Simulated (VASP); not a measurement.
# TiN: relaxation of the atoms with PBE+D3(BJ)

The system is TiN, a slab with vacuum.

```xyz
24
Lattice="5.9476 0.0000 0.0000 0.0000 5.9476 0.0000 0.0000 0.0000 20.2056" Properties=species:S:1:pos:R:3 pbc="T T T"
Ti    1.4869    1.4869    8.0000
Ti    1.4869    4.4607    8.0000
Ti    4.4607    1.4869    8.0000
Ti    4.4607    4.4607    8.0000
Ti    2.9738    2.9738   10.1028
Ti    2.9738    0.0000   10.1028
Ti    0.0000    2.9738   10.1028
Ti    0.0000    0.0000   10.1028
Ti    4.4607    4.4607   12.2056
Ti    4.4607    1.4869   12.2056
Ti    1.4869    4.4607   12.2056
Ti    1.4869    1.4869   12.2056
N     2.9738    2.9738    8.0000
N     2.9738    0.0000    8.0000
N     0.0000    2.9738    8.0000
N     0.0000    0.0000    8.0000
N     4.4607    4.4607   10.1028
N     4.4607    1.4869   10.1028
N     1.4869    4.4607   10.1028
N     1.4869    1.4869   10.1028
N     0.0000    0.0000   12.2056
N     0.0000    2.9738   12.2056
N     2.9738    0.0000   12.2056
N     2.9738    2.9738   12.2056
```

- Program: VASP 6.6.1
- Task: relaxation of the atoms
- Functional: PBE
- Dispersion: D3(BJ)
- Potentials or basis: VASP PAW PBE potentials, release 64 (Ti_sv, N)
- Cutoff: 520 eV
- k mesh: 3 × 3 × 1
- Occupations: gaussian, width 0.1 eV
- Spin: no spin polarisation
- Dipole correction: yes
- Atoms held fixed (from 0): [0, 1, 2, 3, 12, 13, 14, 15]
- Further INCAR settings: LREAL = Auto; ALGO = Normal; EDIFF = 1e-06; IBRION = 2; EDIFFG = -0.03; NSW = 90

| Property | Result |
| --- | --- |
| Energy gained by relaxing | 28.5 meV/atom |
| Ionic steps | 12 |
| Band gap on the k mesh | 0.03 eV |
| Dispersion energy per atom | -0.319 eV |

Step by step:
| step | energy change (eV) | largest force on free atoms (eV/Å) | pressure (GPa) |
| --- | --- | --- | --- |
| 1 | 0.0000 | 1.7421 | -3.17 |
| 2 | -0.5732 | 0.4656 | -2.84 |
| 3 | -0.6023 | 0.4409 | -2.72 |
| 4 | -0.6029 | 0.4745 | -2.70 |
| 5 | -0.6442 | 0.1921 | -2.71 |
| 6 | -0.6518 | 0.1965 | -2.69 |
| 7 | -0.6649 | 0.1796 | -2.53 |
| 8 | -0.6759 | 0.1845 | -2.15 |
| 9 | -0.6820 | 0.0863 | -2.00 |
| 10 | -0.6822 | 0.0745 | -2.02 |
| 11 | -0.6822 | 0.0777 | -2.01 |
| 12 | -0.6835 | 0.0278 | -2.02 |

Final structure:
```
Ti N
1.0
     5.94765    0.00000    0.00000
     0.00000    5.94765    0.00000
     0.00000    0.00000   20.20562
Ti N
12 12
Direct
  0.25000 0.25000 0.39593
  0.25000 0.75000 0.39593
  0.75000 0.25000 0.39593
  0.75000 0.75000 0.39593
  0.50000 0.50000 0.49796
  0.50000 0.00000 0.49796
  0.00000 0.50000 0.49796
  0.00000 0.00000 0.49796
  0.75000 0.75000 0.59613
  0.75000 0.25000 0.59613
  0.25000 0.75000 0.59613
  0.25000 0.25000 0.59613
  0.50000 0.50000 0.39593
  0.50000 0.00000 0.39593
  0.00000 0.50000 0.39593
  0.00000 0.00000 0.39593
  0.75000 0.75000 0.49675
  0.75000 0.25000 0.49675
  0.25000 0.75000 0.49675
  0.25000 0.25000 0.49675
  0.00000 0.00000 0.60560
  0.00000 0.50000 0.60560
  0.50000 0.00000 0.60560
  0.50000 0.50000 0.60560
```

Levels at points of the mesh, in eV from the valence-band top:
```
           k point  band 100  band 101  band 102  band 103  band 104  band 105
(0.00, 0.00, 0.00)     -1.85     -0.82     -0.15      0.03      0.03      0.47
```

Wall time 44 min on 4 MPI ranks on Intel(R) Xeon(R) Platinum 8259CL CPU @ 2.50GHz (Skylake/Cascade Lake), with other jobs on the host, peak memory 0.57 GiB a rank.
